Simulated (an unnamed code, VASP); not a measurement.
Two plane-wave programs on Eu

INCAR

```
SYSTEM = Eu
ALGO = All ; EDIFF = 1E-6
ENCUT = 690 ; GGA = PS
GGA_COMPAT = .False. ; ISEARCH = 1
ISIF = 2 ; ISMEAR = -1
ISPIN = 2 ; KPAR = 4
LASPH = .True. ; LCHARG = .True.
LMAXMIX = 6 ; LORBIT = 11
LREAL = .False. ; LVHAR = .True.
LWAVE = .False. ; MAGMOM = 0
NBANDS = 18 ; NELM = 300
NUPDOWN = 0.0 ; PREC = Accurate
SIGMA = 0.05
```

File KPOINTS:

```
k-points
0
Gamma
  7 7 7
  0 0 0
```

Contents of POSCAR:

```
Eu
1.0
   -2.3030000000      2.3030000000      2.3030000000
    2.3030000000     -2.3030000000      2.3030000000
    2.3030000000      2.3030000000     -2.3030000000
Eu
1
Direct
    0.0000000000      0.0000000000      0.0000000000
```

The input input.yaml:

```yaml
crystal:
  lattice:
    - [-2.303, 2.303, 2.303]
    - [2.303, -2.303, 2.303]
    - [2.303, 2.303, -2.303]
  atoms:
    - { symbol: Eu, position: [0.0, 0.0, 0.0] }
hamiltonian:
  xc: pbesol
  pseudopotentials: { kind: paw }
magnetization:
  spin_polarized: true
  initial_magnetization: 0.0
  spin_locking: { lock_magnetization: hard }
kpoints:
  mp_grid: { grid: [7, 7, 7] }
scf:
  occupations: { method: fermi_dirac, width: 0.05 }
  lower_state_search: "off"
output:
  forces: true
  stress: true
  eigenvalues: true
  write_density: true
  write_potential: true
  elf: true
  volumetric_format: npy
```

Alike in both runs: task single point; functional PBEsol; k mesh 7 × 7 × 7; occupations fermi-dirac, width 0.05 eV; collinear spin; fixed moment 0 μB.

|  | VASP | unnamed code |
| --- | --- | --- |
| version | VASP 6.6.1 | unnamed code |
| potentials or method | VASP PAW PBE potentials, release 64 (Eu) | unnamed-code PAW |
| plane-wave cutoff (eV) | 690 | 420 |
| valence electrons in the cell | 17 | 17 |

|  | VASP | unnamed code | unnamed code less VASP |
| --- | --- | --- | --- |
| pressure (GPa) | -3.6 | -5.9 | -2.27 |
| size of the moment on the site where the two differ most (μB) | 0.69 | 0.00 | -0.690 |

VASP's potentials were made for PBE, not for PBEsol. Site moments also hang on the region over which each program counts them.

Spin-orbit coupling is off throughout.

Cost of the runs:

|  | VASP | unnamed code |
| --- | --- | --- |
| wall time | not given | 1.4 s |
| run on | 4 cores (one MPI rank each) | 2 threads |
| processor | Intel Xeon Platinum 8259CL (Skylake/Cascade Lake) | Arm Neoverse V2 |
| launch command | `mpirun -np 4 vasp_std > vasp.out` | `dft run input.yaml --threads 2 --pin off --max-ram 5632MiB --backend cpu --events-out ev --progress --plain --runs-dir out` |

Each time is that of a single run on a shared host, so it is rough. A time includes anything else that the run computed. The unnamed code was a development build. These times show the scale of the cost.
